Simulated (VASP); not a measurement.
A run of VASP 6.6.1:

The input INCAR:

```
ALGO = Normal ; EDIFF = 1E-6
ENCUT = 500 ; GGA = PE
GGA_COMPAT = F ; ISIF = 2
ISMEAR = 0 ; ISPIN = 2
LASPH = T ; LCHARG = T
LELF = T ; LMAXMIX = 6
LORBIT = 11 ; LREAL = F
LVHAR = T ; LWAVE = F
MAGMOM = 7 0 ; NBANDS = 23
NELM = 200 ; PREC = Accurate
SIGMA = 0.05
```

The input KPOINTS:

```
k-points
0
Gamma
  10 10 10
```

File POSCAR:

```
CmSe
1.0
    0.0000000000      3.0382997042      3.0382997042
    3.0382997042      0.0000000000      3.0382997042
    3.0382997042      3.0382997042      0.0000000000
Cm Se
1 1
Direct
    0.5000000000      0.5000000000      0.5000000000
    0.0000000000      0.0000000000      0.0000000000
```

Potentials or basis: VASP PAW PBE potentials, release 64 (Cm, Se).

Command:

```sh
$ cat potpaw_PBE.64/Cm/POTCAR potpaw_PBE.64/Se/POTCAR > POTCAR
$ mpirun -np 1 vasp_std > vasp.out
```

Hardware: 1 thread of Intel Xeon 8259CL (shared host).

Q: How long does it take, and how much memory?

A: Wall time 3.8 min on 1 thread of Intel Xeon 8259CL, with other jobs on the host, peak memory 0.28 GiB. Counts: scf iterations 26, k points 47.
